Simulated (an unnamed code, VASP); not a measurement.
SiC in VASP and in the unnamed code

The input POSCAR:

```
SiC
1.0
    4.3562899640      0.0000000000      0.0000000000
    0.0000000000     -4.3562899640      0.0000000000
    0.0000000000      0.0000000000     -4.3562899640
Si C
4 4
Direct
   -0.0265065124     -0.0265065124     -0.0265065124
    0.5000000000      0.5000000000      0.0000000000
    0.5000000000      0.0000000000      0.5000000000
    0.0000000000      0.5000000000      0.5000000000
    0.7500000000      0.7500000000      0.7500000000
    0.2500000000      0.2500000000      0.7500000000
    0.2500000000      0.7500000000      0.2500000000
    0.7500000000      0.2500000000      0.2500000000
```

INCAR.step1

```
SYSTEM = SiC
ALGO = Normal
EDIFF = 1E-4
ENCUT = 520
GGA = PE
ISMEAR = 0
LASPH = .TRUE.
LCHARG = .FALSE.
LREAL = .FALSE.
LWAVE = .TRUE.
NBANDS = 26
NELM = 80
PREC = Accurate
SIGMA = 0.05
```

The input INCAR.step2:

```
SYSTEM = SiC
ALGO = Normal
EDIFF = 1E-6
ENCUT = 520
ISIF = 2
ISMEAR = 0
ISTART = 1
LASPH = .TRUE.
LCHARG = .FALSE.
LMIXTAU = .TRUE.
LREAL = .FALSE.
LWAVE = .FALSE.
METAGGA = R2SCAN
NBANDS = 26
NELM = 80
PREC = Accurate
SIGMA = 0.05
```

File KPOINTS:

```
k-points
0
G
  6 6 6
  0 0 0
```

Input for the unnamed code:

```yaml
crystal:
  lattice:
    - [4.356289964, 0.0, 0.0]
    - [0.0, -4.356289964, 0.0]
    - [0.0, 0.0, -4.356289964]
  atoms:
    - { symbol: Si, position: [-0.0265065124, -0.0265065124, -0.0265065124] }
    - { symbol: Si, position: [0.5, 0.5, 0.0] }
    - { symbol: Si, position: [0.5, 0.0, 0.5] }
    - { symbol: Si, position: [0.0, 0.5, 0.5] }
    - { symbol: C, position: [0.75, 0.75, 0.75] }
    - { symbol: C, position: [0.25, 0.25, 0.75] }
    - { symbol: C, position: [0.25, 0.75, 0.25] }
    - { symbol: C, position: [0.75, 0.25, 0.25] }
basis:
  ecutwfc: 500
kpoints:
  mp_grid: { grid: [6, 6, 6] }
hamiltonian:
  xc: r2scan
scf:
  occupations: { method: gaussian, width: 0.05 }
output:
  forces: true
  stress: true
  eigenvalues: true
```

Alike in both runs: task single point; functional r2SCAN; k mesh 6 × 6 × 6; occupations gaussian, width 0.05 eV; no spin polarisation.

```csv
,VASP,unnamed code
version,VASP 6.6.1,unnamed code
potentials or method,"VASP PAW PBE potentials, release 64 (Si, C)","scalar-relativistic, plane waves, PAW"
plane-wave cutoff (eV),520,500
valence electrons in the cell,32,32
```

The unnamed code gave:

```
gap on the k mesh at the Fermi level (eV)                     : 1.25
least direct gap on the mesh (eV)                             : 1.25
pressure (GPa)                                                : 1.9
traceless stress, the component that is largest in VASP (GPa) : -3.18
rms of the force components (eV/Å)                            : 1.700
```

Which values does VASP return?

gap on the k mesh at the Fermi level (eV): 1.27; least direct gap on the mesh (eV): 1.27; pressure (GPa): 1.6; traceless stress, the component that is largest in VASP (GPa): -3.15; rms of the force components (eV/Å): 1.692.

VASP's potentials were made for PBE, not for r2SCAN. Atom by atom the forces differ by 0.008 eV/Å (rms over components). The functional is the same, so the differences come from potentials, cutoffs and numerics.

Run times:

|  | VASP | unnamed code |
| --- | --- | --- |
| wall time | not given | 19 s |
| run on | 1 core | 1 thread |
| processor | Intel Xeon 6975P-C (Granite Rapids) | Intel Xeon Platinum 8259CL (Skylake/Cascade Lake) |
| launch command | `mpirun -np 1 vasp_std > vasp.out` | `dft run input.yaml --threads 1 --pin off --max-ram 2560MiB --backend cpu --events-out ev --progress --plain --runs-dir out` |

Each run was timed once on a host shared with other jobs, which can slow it. A time includes anything else that the run computed. The unnamed code was a development build. These times show the scale of the cost.
